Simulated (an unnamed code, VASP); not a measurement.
## One calculation of Ti2Te, two programs

File INCAR:

```
SYSTEM = Ti2Te
ALGO     = Normal         ! electronic algorithm
EDIFF    = 1E-6           ! SCF threshold, eV
EDIFFG   = -0.04          ! ionic threshold
ENCUT    = 600            ! plane-wave cutoff, eV
GGA      = PE             ! functional
IBRION   = 2              ! ionic algorithm
ISIF     = 3              ! what is computed and relaxed
ISMEAR   = 0              ! smearing method
LASPH    = .TRUE.         ! aspherical terms in the spheres
LCHARG   = .FALSE.        ! write CHGCAR
LREAL    = .FALSE.        ! projectors in reciprocal space
LWAVE    = .FALSE.        ! write WAVECAR
NELM     = 60             ! most SCF steps
NSW      = 90             ! ionic steps
PREC     = Accurate       ! precision mode
SIGMA    = 0.1            ! smearing width, eV
```

Contents of KPOINTS:

```
k-points
0
G
  4 4 4
  0 0 0
```

The input POSCAR:

```
Ti2Te
1.0
    5.1921602819      0.0000000000      0.0000000000
    0.0000000000      5.1921602819      0.0000000000
    0.0000000000      0.0000000000      5.1921602819
Ti Te
4 2
Direct
    0.2500000000      0.2500000000      0.2500000000
    0.2500000000      0.7500000000      0.7500000000
    0.7500000000      0.7500000000      0.2500000000
    0.7500000000      0.2500000000      0.7500000000
    0.0000000000      0.0000000000      0.0000000000
    0.5000000000      0.5000000000      0.5000000000
```

Input for the unnamed code:

```yaml
crystal:
  lattice:
    - [5.1921602819, 0.0, 0.0]
    - [0.0, 5.1921602819, 0.0]
    - [0.0, 0.0, 5.1921602819]
  atoms:
    - { symbol: Ti, position: [0.25, 0.25, 0.25] }
    - { symbol: Ti, position: [0.25, 0.75, 0.75] }
    - { symbol: Ti, position: [0.75, 0.75, 0.25] }
    - { symbol: Ti, position: [0.75, 0.25, 0.75] }
    - { symbol: Te, position: [0.0, 0.0, 0.0] }
    - { symbol: Te, position: [0.5, 0.5, 0.5] }
basis:
  ecutwfc: 420
kpoints:
  mp_grid: { grid: [4, 4, 4] }
hamiltonian:
  xc: pbe
scf:
  occupations: { method: gaussian, width: 0.1 }
  lower_state_search: "off"
output:
  forces: true
  stress: true
  eigenvalues: true
relax:
  adjacent_minimum: "off"
  f_tol: 0.04
  max_steps: 70
  cell: { stress_tol: 0.4 }
```

Alike in both runs: task relaxation of cell and atoms; functional PBE; k mesh 4 × 4 × 4; occupations gaussian, width 0.1 eV; no spin polarisation.

|  | VASP | unnamed code |
| --- | --- | --- |
| version | VASP 6.6.1 | unnamed code |
| potentials or method | VASP PAW PBE potentials, release 64 (Ti_sv, Te), cutoff 600 eV | scalar-relativistic, plane waves, PAW |
| valence electrons in the cell | 60 | 80 |

The unnamed code gave:

| Quantity | Value |
| --- | --- |
| gap on the k mesh at the Fermi level, each at its own relaxed structure (eV) | none |
| relaxed volume (Å³/atom) | 33.78 |
| relaxed length of the cell vector where the two differ most in proportion (Å) | 5.874 |

Q: Which values does VASP return?

A: gap on the k mesh at the Fermi level, each at its own relaxed structure (eV): none; relaxed volume (Å³/atom): 34.00; relaxed length of the cell vector where the two differ most in proportion (Å): 5.887.

A gap of «none» marks a metal or a gap that the smearing closes. VASP's potentials hold 60 valence electrons a cell and the unnamed code's 80, so a difference there can come from the potentials and not from the codes.

Neither program's run includes spin-orbit coupling. Noted on VASP's run: the volume moved by over 15 %.

Cost of the runs:

- unnamed code: 42 s of wall time on 1 thread of an Intel Xeon Platinum 8488C (Sapphire Rapids), started by `dft run input.yaml --threads 1 --pin off --max-ram 2560MiB --backend cpu --events-out ev --progress --plain --runs-dir out`.

Each run was timed once on a shared host, so it is rough. The unnamed code's time covers its whole relaxation, of 8 steps. The unnamed code was a development build.
